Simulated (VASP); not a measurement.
Runs of VASP 6.6.1 on W. The structure is that of space group Im-3m (No. 229), or close to it. The cells are those of the table. 

```csv
task,cell,k mesh,gap on the mesh (eV),pressure (GPa),relaxed volume (Å³/atom)
relaxation of cell and atoms,"relaxed from a = 2.741 Å, angles 109.5°, 1 atom",8 × 8 × 8,none,-0.2,15.54
single point,"a = 2.717 Å, angles 109.5°, 1 atom",8 × 8 × 8,none,(b),-
relaxation of cell and atoms,"relaxed from a = 2.717 Å, angles 109.5°, 1 atom",18 × 18 × 18,none,0.0,15.51
single point,"a = 2.716 Å, angles 109.5°, 1 atom",18 × 18 × 18,none,(a),-
single point,"a = 2.741 Å, angles 109.5°, 1 atom",8 × 8 × 8,none,-6.6,-
```

Alike in all rows: level LDA; potentials or basis VASP PAW LDA potentials, release 64 (W_sv); no spin polarisation; cutoff (eV) 500; smearing gaussian 0.1 eV.

Task: Estimate the missing entries.

Result: (a) 1.9; (b) 2.0.

Caveats: spin-orbit coupling is left out, which moves the levels of the heavy elements; the cell stands under tension (at least some runs).

A k mesh can miss the band edges, and the runs leave out spin-orbit coupling on W.

A gap of «none» marks levels without a gap at the run's occupations.

Wall time of the runs: LDA single point (3 runs), 2.3 to 12 s each; LDA cell relaxation (2 runs), 4.5 to 39 s each. They ran on one MPI rank of Intel Xeon 8481C. Launch command: `mpirun -np 1 vasp_std > vasp.out`. Each time covers all that its run computed. The hosts were shared with other jobs, which can slow a run.
